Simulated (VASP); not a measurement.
# Si (Fmmm) in VASP: further runs

The runs below take Si through single point, relaxation of cell and atoms, with PBE.

Everything below comes from runs of VASP 6.6.1. Logs are shortened: lines on timing, memory, paths and dates and some standing lists are left out, and cuts for length are marked.

## (1) The cell of the first run

Symmetry: Fmmm, No. 69, orthorhombic system. Conventional cell: a = 4.970 Å, b = 5.011 Å, c = 8.581 Å, α = 90.00°, β = 90.00°, γ = 90.00°. Si (site symmetry mmm) has 4 Si at 2.48 Å within 3.3 Å. Si (site symmetry 2/m) has 6 Si at 2.48 to 2.51 Å within 3.3 Å.

The cell was generated, and may not be a known phase.

## (2) Single point, PBE

Input file INCAR:

```
PREC = Accurate
ENCUT = 500
EDIFF = 1E-6
ISMEAR = 0
SIGMA = 0.1
LREAL = F
LASPH = T
NELM = 120
ALGO = Normal
ISIF = 2
LWAVE = F
LCHARG = F
GGA = PE
NBANDS = 13
GGA_COMPAT = F
```

Input file KPOINTS:

```
regular mesh
0
Gamma
  6 6 6
```

Input file POSCAR:

```
Si
1.0
    0.0000000000      2.4849920053      4.2903979526
    2.5056113113      0.0000000000      4.2903979526
    2.5056113113      2.4849920053      0.0000000000
Si
3
Direct
    0.5000000000      0.5000000000      0.5000000000
    0.0000000000      0.5000000000      0.0000000000
    0.5000000000      0.0000000000      0.5000000000
```

Potentials or basis: VASP PAW PBE potentials, release 64 (Si).

On the command line:

```sh
$ cat potpaw_PBE.64/Si/POTCAR > POTCAR
$ mpirun -np 1 vasp_std > vasp.out
```

OUTCAR:

```text
PREC = Accurate
   ENCUT = 500
   EDIFF = 1E-6
   ISMEAR = 0
   LREAL = F
   LASPH = T
   NELM = 120
   ISIF = 2
   GGA = PE

 ion  position               nearest neighbor table
   1  0.500  0.500  0.500-   3 2.48   2 2.48   3 2.48   2 2.48
   2  0.000  0.500  0.000-   1 2.48   1 2.48   3 2.48   3 2.48   3 2.51   3 2.51
   3  0.500  0.000  0.500-   1 2.48   1 2.48   2 2.48   2 2.48   2 2.51   2 2.51

  LATTYP: Found a face centered orthorhombic cell.
 ALAT       =     4.9699840106
 B/A-ratio  =     1.0082975341
 C/A-ratio  =     1.7265238453

  Lattice vectors:

 A1 = (   2.5056113113,   0.0000000000,  -4.2903979526)
 A2 = (   0.0000000000,   2.4849920053,  -4.2903979526)
 A3 = (   2.5056113113,   2.4849920053,   0.0000000000)

Analysis of symmetry for initial positions (statically):
=====================================================================
 Subroutine PRICEL returns:
 Original cell was already a primitive cell.

 Routine SETGRP: Setting up the symmetry group for a
 face centered orthorhombic supercell.

 Subroutine GETGRP returns: Found  8 space group operations
 (whereof  8 operations were pure point group operations)
 out of a pool of  8 trial point group operations.

The static configuration has the point symmetry D_2h.

Analysis of symmetry for dynamics (positions and initial velocities):
=====================================================================
 Subroutine PRICEL returns:
 Original cell was already a primitive cell.

 Routine SETGRP: Setting up the symmetry group for a
 face centered orthorhombic supercell.

 Subroutine GETGRP returns: Found  8 space group operations
 (whereof  8 operations were pure point group operations)
 out of a pool of  8 trial point group operations.

The dynamic configuration has the point symmetry D_2h.

 Subroutine INISYM returns: Found  8 space group operations
 (whereof  8 operations are pure point group operations),
 and found     1 'primitive' translations

----------------------------------------------------------------------------------------

                                     Primitive cell

  volume of cell :      53.4277

  direct lattice vectors                    reciprocal lattice vectors
     0.000000000  2.484992005  4.290397953    -0.199552100  0.201207891  0.116539306
     2.505611311  0.000000000  4.290397953     0.199552100 -0.201207891  0.116539306
     2.505611311  2.484992005  0.000000000     0.199552100  0.201207891 -0.116539306

  length of vectors
     4.958094378  4.968460791  3.528919567     0.306409964  0.306409964  0.306409964

  position of ions in fractional coordinates (direct lattice)
     0.500000000  0.500000000  0.500000000
     0.000000000  0.500000000  0.000000000
     0.500000000  1.000000000  0.500000000

  ion indices of the primitive-cell ions
   primitive index   ion index
                 1           1
                 2           2
                 3           3

----------------------------------------------------------------------------------------

 KPOINTS: regular mesh

Automatic generation of k-mesh.
 Grid dimensions read from file:
 generate k-points for:    6    6    6

 Generating k-lattice:

  Cartesian coordinates                     Fractional coordinates (reciprocal lattice)
    -0.033258683  0.033534648  0.019423218     0.166666667  0.000000000  0.000000000
     0.033258683 -0.033534648  0.019423218     0.000000000  0.166666667  0.000000000
     0.033258683  0.033534648 -0.019423218     0.000000000  0.000000000  0.166666667

  Length of vectors
     0.051068327  0.051068327  0.051068327

  Shift w.r.t. Gamma in fractional coordinates (k-lattice)
     0.000000000  0.000000000  0.000000000

 Subroutine IBZKPT returns following result:
 ===========================================

 Found     46 irreducible k-points:

 Following reciprocal coordinates:
            Coordinates               Weight
  0.000000  0.000000  0.000000      1.000000
  0.166667  0.000000 -0.000000      8.000000
  0.333333  0.000000  0.000000      8.000000
  0.500000  0.000000  0.000000      4.000000
  0.166667  0.166667  0.000000      2.000000
  0.333333  0.166667  0.000000      8.000000
[... 16 lines left out ...]
 -0.166667  0.166667  0.166667      8.000000
  0.500000  0.333333  0.166667      4.000000
 [... further k-points ...]
   k-points           NKPTS =     46   k-points in BZ     NKDIM =     46   number of bands    NBANDS=     13
   number of dos      NEDOS =    301   number of ions     NIONS =      3
   total plane-waves  NPLWV =  36288
   dimension x,y,z NGX =    36 NGY =   36 NGZ =   28
   dimension x,y,z NGXF=    72 NGYF=   72 NGZF=   56
   ions per type =               3
   NGX,Y,Z   is equivalent  to a cutoff of  12.07, 12.05, 13.19 a.u.
   NGXF,Y,Z  is equivalent  to a cutoff of  24.14, 24.09, 26.38 a.u.
 SYSTEM =  unknown system
   PREC   = accura    normal or accurate (medium, high low for compatibility)
   ISTART =      0    job   : 0-new  1-cont  2-samecut
   ICHARG =      2    charge: 1-file 2-atom 10-const
   ISPIN  =      1    spin polarized calculation?
   LNONCOLLINEAR =      F non collinear calculations
   LSORBIT =      F    spin-orbit coupling
   LASPH  =      T    aspherical Exc in radial PAW
   ENCUT  =  500.0 eV  36.75 Ry    6.06 a.u.   9.04  9.06  6.43*2*pi/ulx,y,z
   NELM   =    120;   NELMIN=  2; NELMDL= -5     # of ELM steps
   EDIFF  = 0.1E-05   stopping-criterion for ELM
   LREAL  =      F    real-space projection
   EDIFFG = 0.1E-04   stopping-criterion for IOM
   NSW    =      0    number of steps for IOM
   IBRION =     -1    ionic relax: 0-MD 1-quasi-New 2-CG
   NFREE  =      0    steps in history (QN), initial steepest desc. (CG)
   ISIF   =      2    stress and relaxation
   ISYM   =      2    0-nonsym 1-usesym 2-fastsym
   POTIM  = 0.5000    time-step for ionic-motion
   TEBEG  =    0.0;   TEEND  =   0.0 temperature during run
   PSTRESS=    0.0 pullay stress
   NELECT =      12.0000    total number of electrons
   NUPDOWN=      -1.0000    fix difference up-down
   EMIN   =  10.00;   EMAX   =-10.00  energy-range for DOS
   EFERMI =   0.00;   METHOD = LEGACY
   ISMEAR =     0;   SIGMA  =   0.10  broadening in eV -4-tet -1-fermi 0-gaus
   EFERMI_NEDOS =   21; number of points for ismear=-14 and -15
   IALGO  =     38    algorithm
   IMIX   =      4    mixing-type and parameters
     AMIX     =   0.40;   BMIX     =  1.00
     AMIX_MAG =   1.60;   BMIX_MAG =  1.00
  volume/ion in A,a.u.               =      17.81       120.18
  Fermi-wavevector in a.u.,A,eV,Ry     =   0.995130  1.880523 13.473628  0.990284
  Thomas-Fermi vector in A             =   2.127129
   LORBIT       =      0    0 simple, 1 ext, 2 COOP (PROOUT), +10 PAW based schemes
   GGA     = PE    functional components
   LHFCALC =     F    Hartree Fock is set to
   AEXX    =    0.0000 exact exchange contribution
   IVDW    =     0    specifies the selected vdW correction
   LEPSILON=     F    determine dielectric tensor
   LRPA    =     F    only Hartree local field effects (RPA)
 non-spin polarized calculation
 Gauss-broadening in eV      SIGMA  =   0.10
  energy-cutoff  :      500.00
  volume of cell :       53.43
 maximum number of plane-waves:      1376
   NGX = 19   NGY = 19   NGZ = 13

 number of electron      12.0000001 magnetization

 Free energy of the ion-electron system (eV)
  ---------------------------------------------------
  ext. energy  EPLUGINS =         0.00000000
  ---------------------------------------------------
  free energy    TOTEN  =       -14.39663136 eV

  energy without entropy =      -14.39357316  energy(sigma->0) =      -14.39510226

 E-fermi :   7.2564     XC(G=0): -10.1354

 val. band max:        7.1923339782   @ k =   0.5000  -0.1667   0.3333
 cond. band min:       7.2568130458   @ k =  -0.3333   0.3333   0.3333
 fundamental gap:      0.0644790676
 Fermi energy:         7.2563703672

 k-point     1 :       0.0000    0.0000    0.0000
  band No.  band energies     occupation
      1      -5.8033      2.00000
      2       1.7189      2.00000
      3       2.2756      2.00000
      4       5.6880      2.00000
      5       5.7481      2.00000
      6       6.4846      2.00000
      7       6.9957      1.99977
      8       9.3656      0.00000
      9       9.4083      0.00000
     10      10.9603      0.00000
     11      11.4042      0.00000
     12      15.6457      0.00000
     13      15.9399      0.00000

 k-point     2 :       0.1667    0.0000   -0.0000
  band No.  band energies     occupation
      1      -5.4529      2.00000
      2       0.9506      2.00000
      3       2.9283      2.00000
      4       3.7048      2.00000
      5       5.9539      2.00000
      6       6.1500      2.00000
      7       7.6665      0.00000
      8       8.9671      0.00000
      9      11.2519      0.00000
     10      11.4221      0.00000
     11      12.9588      0.00000
     12      13.7693      0.00000
     13      14.4866      0.00000

 k-point     3 :       0.3333    0.0000    0.0000
  band No.  band energies     occupation
      1      -4.4245      2.00000
      2      -0.5187      2.00000
      3       1.6630      2.00000
      4       3.4527      2.00000
      5       6.3367      2.00000
      6       6.9347      1.99999
      7       8.0251      0.00000
      8       9.8190      0.00000
      9       9.9327      0.00000
     10      12.1477      0.00000
     11      12.9653      0.00000
     12      13.5626      0.00000
     13      15.5381      0.00000
[... 305 lines left out ...]
 k-point    23 :      -0.1667    0.1667    0.1667
  band No.  band energies     occupation
      1      -4.2499      2.00000
      2       0.0577      2.00000
      3       2.1627      2.00000
      4       3.3607      2.00000
      5       4.6252      2.00000
      6       5.8089      2.00000
      7       6.9022      2.00000
      8       8.5850      0.00000
      9      11.3061      0.00000
     10      12.9341      0.00000
     11      14.0199      0.00000
     12      15.4768      0.00000
     13      15.8911      0.00000

 k-point    24 :       0.5000    0.3333    0.1667
  band No.  band energies     occupation
      1      -4.5432      2.00000
      2      -1.3442      2.00000
      3       2.3642      2.00000
      4       3.4956      2.00000
      5       6.9345      1.99999
      6       7.4950      0.00074
      7       9.3807      0.00000
      8       9.6006      0.00000
      9      10.6012      0.00000
     10      12.0528      0.00000
     11      13.0944      0.00000
     12      13.4533      0.00000
     13      15.1569      0.00000

 [... further k-points ...]
[... 5 lines left out ...]
  --------------------------------------------------------------------------------------
  -------------------------------------------------------------------------------------
  Total       -0.0195464     -0.0080096     -0.0129385      0.0000000      0.0000000      0.0000000
  in kB       -0.5861537     -0.2401890     -0.3879975      0.0000000      0.0000000      0.0000000
  external PRESSURE =      -0.4047801 kB  Pullay stress =       0.0000000 kB

 VOLUME and BASIS-vectors are now :
 -----------------------------------------------------------------------------
  energy-cutoff  :      500.00
  volume of cell :       53.43
      direct lattice vectors                 reciprocal lattice vectors
     0.000000000  2.484992005  4.290397953    -0.199552100  0.201207891  0.116539306
     2.505611311  0.000000000  4.290397953     0.199552100 -0.201207891  0.116539306
     2.505611311  2.484992005  0.000000000     0.199552100  0.201207891 -0.116539306

 POSITION                                       TOTAL-FORCE (eV/Angst)
 -----------------------------------------------------------------------------------
      2.50561      2.48499      4.29040        -0.000000     -0.000000     -0.000000
      1.25281      0.00000      2.14520         0.000000      0.000000      0.000000
      1.25281      2.48499      2.14520         0.000000      0.000000      0.000000
 -----------------------------------------------------------------------------------
    total drift:                                0.000000      0.000000     -0.000000

  FREE ENERGIE OF THE ION-ELECTRON SYSTEM (eV)
  ---------------------------------------------------
  free  energy   TOTEN  =       -14.3966313629 eV

  energy  without entropy=      -14.3935731569  energy(sigma->0) =      -14.39510226
```

It took 15 s on 1 thread of Intel Xeon 8481C, shared host; peak memory 0.18 GiB.

What came out:

| Property | Result |
| --- | --- |
| Free energy | -14.3966 eV |
| Pressure | 0.0 GPa |
| Band gap on the k mesh | zero (bands 6 and 7 overlap by 3.63 eV) |

## (3) Relaxation of cell and atoms, PBE

This run uses another cell than the first one, of 12.69 Å³/atom.

Input file INCAR:

```
PREC     = Accurate       # precision mode
ENCUT    = 500            # plane-wave cutoff, eV
EDIFF    = 1E-7           # SCF threshold, eV
ISMEAR   = 0              # smearing method
SIGMA    = 0.1            # smearing width, eV
LREAL    = F              # projectors in reciprocal space
LASPH    = T              # aspherical terms in the spheres
NELM     = 120            # most SCF steps
ALGO     = Normal         # electronic algorithm
ISIF     = 3              # what is computed and relaxed
LWAVE    = F              # write WAVECAR
LCHARG   = F              # write CHGCAR
GGA      = PE             # functional
IBRION   = 2              # ionic algorithm
NSW      = 90             # ionic steps
EDIFFG   = -0.04          # ionic threshold
GGA_COMPAT= F            
NELMIN   = 4
```

Input file KPOINTS:

```
Automatic mesh
0
Gamma
  6 6 6
```

Input file POSCAR:

```
Si
1.0
    0.0000000000      2.2528304500      3.8463311300
    2.1974021400      0.0000000000      3.8463311300
    2.1974021400      2.2528304500      0.0000000000
Si
3
Direct
    0.5000000000      0.5000000000      0.5000000000
    0.0000000000      0.5000000000      0.0000000000
    0.5000000000      0.0000000000      0.5000000000
```

Potentials or basis: VASP PAW PBE potentials, release 64 (Si).

On the command line:

```sh
$ cat potpaw_PBE.64/Si/POTCAR > POTCAR
$ mpirun -np 1 vasp_std > vasp.out
```

It took 84 s on 1 thread of Intel Xeon (Emerald Rapids), shared host; peak memory 0.17 GiB.

Results (log left out):

```yaml
Free_energy: -14.3943 eV
Relaxed_volume: 17.82 Å³/atom
Relaxed_cell: a = 4.960 Å, b = 4.970 Å, c = 3.529 Å, α = 69.03°, β = 69.33°, γ = 41.64°
Space_group_after_relaxing_to_0.1_Å: Fmmm (No. 69)
Energy_gained_by_relaxing: 698.2 meV/atom
Ionic_steps: 7
Pressure_after_relaxing: -0.1 GPa
Band_gap_on_the_k_mesh: zero (bands 6 and 7 overlap by 3.64 eV)
```

Step by step:
| step | energy change (eV) | largest force (eV/Å) | pressure (GPa) | volume (Å³) |
| --- | --- | --- | --- | --- |
| 1 | 0.0000 | 0.0000 | 57.90 | 38.08 |
| 2 | -1.3114 | 0.0000 | -11.81 | 69.28 |
| 3 | -2.0905 | 0.0000 | 0.02 | 53.38 |
| 4 | -2.0902 | 0.0000 | 0.56 | 53.04 |
| 5 | -2.0944 | 0.0000 | 0.34 | 53.18 |
| 6 | -2.0944 | 0.0000 | 0.31 | 53.20 |
| 7 | -2.0946 | 0.0000 | -0.08 | 53.45 |

Final structure:
```
Si
1.0
     0.00000    2.48547    4.29185
     2.50521    0.00000    4.29185
     2.50521    2.48547    0.00000
Si
3
Direct
  0.50000 0.50000 0.50000
  0.00000 0.50000 0.00000
  0.50000 0.00000 0.50000
```

Levels at points of the mesh, in eV from the Fermi level:
| k point | band 4 | band 5 | band 6 | band 7 | band 8 | band 9 |
| --- | --- | --- | --- | --- | --- | --- |
| (0.00, 0.00, 0.00) | -1.57 | -1.50 | -0.77 | -0.26 | 2.11 | 2.16 |
| (0.50, 0.00, 0.00) | -4.44 | 0.66 | 0.71 | 1.10 | 1.65 | 2.03 |
| (0.50, 0.50, 0.00) | -2.18 | -1.89 | 0.34 | 2.16 | 3.51 | 3.78 |
| (0.50, 0.00, 0.50) | -6.18 | -3.87 | -3.23 | -0.83 | 1.26 | 3.18 |
| (0.00, 0.50, 0.50) | -5.43 | -3.78 | -2.24 | 0.01 | 1.04 | 1.17 |

Caveat: the volume moved by over 15 % at a fixed basis, so the end points are rough.

The gap in the log of VASP goes by the Fermi energy; the results here count the filled bands.